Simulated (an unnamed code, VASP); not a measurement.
## Al2Ru in VASP and in the unnamed code

```
CELL_PARAMETERS angstrom
-1.57486 1.57486 4.23724
1.57486 -1.57486 4.23724
1.57486 1.57486 -4.23724
ATOMIC_POSITIONS crystal
Al 0.65936 0.65936 0.00000
Al 0.34064 0.34064 0.00000
Ru 0.00000 0.00000 0.00000
```

Alike in both runs: task single point; functional LDA; k mesh 18 × 18 × 18; occupations gaussian, width 0.1 eV; no spin polarisation.

|  | VASP | unnamed code |
| --- | --- | --- |
| version | VASP 6.6.1 | unnamed code |
| potentials or method | VASP PAW LDA potentials, release 64 (Al, Ru_pv) | scalar-relativistic, plane waves, PAW |
| plane-wave cutoff (eV) | 520 | 420 |
| valence electrons in the cell | 20 | 22 |

VASP gave:

* gap on the k mesh at the Fermi level (eV): none
* pressure (GPa): -7.9
* traceless stress, the component that is largest in VASP (GPa): -0.20
* rms of the force components (eV/Å): 0.079

Task: Estimate the unnamed code's values.

Result: gap on the k mesh at the Fermi level (eV): none; pressure (GPa): -8.2; traceless stress, the component that is largest in VASP (GPa): -0.21; rms of the force components (eV/Å): 0.086.

LDA's correlation is that of Perdew and Zunger in VASP and of Perdew and Wang (1992) in the unnamed code. Atom by atom the forces differ by 0.007 eV/Å (rms over components). A gap of «none» marks a metal or a gap that the smearing closes. VASP's potentials hold 20 valence electrons a cell and the unnamed code's 22, so a difference there can come from the potentials and not from the codes.

Cost of the runs:

|  | VASP | unnamed code |
| --- | --- | --- |
| wall time | not given | 72 s |
| run on | 1 core | 1 thread |
| processor | Intel Xeon 6975P-C (Granite Rapids) | Arm Neoverse V2 |
| launch command | `mpirun -np 1 vasp_std > vasp.out` | `dft run input.yaml --threads 1 --pin off --max-ram 2560MiB --backend cpu --events-out ev --progress --plain --runs-dir out` |

Each run was timed once on a shared host, so it is rough. A run may also have computed things that aren't shown. The unnamed code was a development build.
